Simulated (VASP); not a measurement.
A run of VASP 6.6.1:

The input INCAR:

```
SYSTEM = SnSe
PREC = Accurate
ENCUT = 500
EDIFF = 1E-7
ISMEAR = 0
SIGMA = 0.01
LREAL = .FALSE.
LASPH = .TRUE.
NELM = 120
ALGO = Normal
ISIF = 3
LWAVE = .FALSE.
LCHARG = .FALSE.
GGA = CA
IBRION = 2
NSW = 80
EDIFFG = -0.001
PSTRESS = 200.0
GGA_COMPAT = .FALSE.
NELMIN = 4
```

The input KPOINTS:

```
Automatic mesh
0
G
  8 8 8
  0 0 0
```

Contents of POSCAR:

```
SnSe
1.0
    0.0000000000      2.9462619130      2.9462619130
    2.9462619130      0.0000000000      2.9462619130
    2.9462619130      2.9462619130      0.0000000000
Sn Se
1 1
Direct
    0.0000000000      0.0000000000      0.0000000000
    0.5000000000      0.5000000000      0.5000000000
```

Potentials or basis: VASP PAW LDA potentials, release 64 (Sn_d, Se).

The run is started by

```console
$ cat potpaw_LDA.64/Sn_d/POTCAR potpaw_LDA.64/Se/POTCAR > POTCAR
$ mpirun -np 1 vasp_std > vasp.out
```

Hardware: 1 thread of Intel Xeon 8481C, with other jobs on the host.

**Question.** Estimate the wall time of this run.

**Answer.** Wall time 110 s on 1 thread of Intel Xeon 8481C, with other jobs on the host, peak memory 0.17 GiB. Counts: scf iterations 62, k points 29, ion steps 7.
